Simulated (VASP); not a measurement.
Write the native input for VASP 6.6.1 that does the following.

* Task: relaxation of cell and atoms
* Functional: PBE
* Potentials or basis: VASP PAW PBE potentials, release 64 (Zn, Ga_d, O)
* Cutoff: 600 eV
* k mesh: 4 × 4 × 1
* Occupations: gaussian, width 0.15 eV
* Spin: no spin polarisation
* Dipole correction: no
* Further INCAR settings: ALGO = Normal; EDIFF = 1e-06; IBRION = 2; EDIFFG = -0.08; NSW = 36; ISIF = 3

The structure of Zn2Ga2O3 lies in POSCAR:

```
Zn2Ga2O3
1.0
    3.0800000000      0.0000000000      0.0000000000
   -1.5400000000      2.6673582400      0.0000000000
    0.0000000000      0.0000000000     10.8500000000
Zn Ga O
2 2 3
Direct
    0.0000000000      0.0000000000      0.6000000000
    0.6666666700      0.3333333300      0.8100000000
    0.0000000000      0.0000000000      0.3500000000
    0.6666666700      0.3333333300      0.0900000000
    0.0000000000      0.0000000000      0.1800000000
    0.6666666700      0.3333333300      0.4050000000
    0.3333333300      0.6666666700      0.0000000000
```

The input as run:

INCAR

```
  PREC = Accurate
  ENCUT = 600
  EDIFF = 1E-6
  ISMEAR = 0
  SIGMA = 0.15
  LREAL = F
  LASPH = T
  NELM = 60
  ALGO = Normal
  ISIF = 3
  LWAVE = F
  LCHARG = F
  GGA = PE
  IBRION = 2
  NSW = 36
  EDIFFG = -0.08
```

KPOINTS

```
Automatic mesh
0
Gamma
  4 4 1
```

Potentials or basis: VASP PAW PBE potentials, release 64 (Zn, Ga_d, O).

Run with:

```sh
$ cat potpaw_PBE.64/Zn/POTCAR potpaw_PBE.64/Ga_d/POTCAR potpaw_PBE.64/O/POTCAR > POTCAR
$ mpirun -np 1 vasp_std > vasp.out
```

Results of the run:

The relaxed volume is 14.81 Å³/atom, the relaxed cell is a = 3.037 Å, b = 3.037 Å, c = 12.979 Å, α = 90.00°, β = 90.00°, γ = 120.00° and the space group after relaxing (to 0.1 Å) is P3m1 (No. 156). The energy gained by relaxing is 159.1 meV/atom. The ionic steps are 20. The pressure after relaxing is 0.1 GPa and the largest force after relaxing is 0.063 eV/Å. The band gap on the k mesh is zero (bands 34 and 35 overlap by 1.34 eV).

Caveat: the k points lie up to 0.60 Å⁻¹ apart in the final cell, too coarse for converged energies and pressures of a metal; the volume moved by over 15 % at a fixed basis, so the end points are rough; the relaxation stopped at a loose force limit of 0.08 eV/Å, so its end isn't a converged minimum.

It took 4.2 min on 1 thread of Intel(R) Xeon(R) 6975P-C (Granite Rapids), with other jobs on the host, peak memory 0.26 GiB.
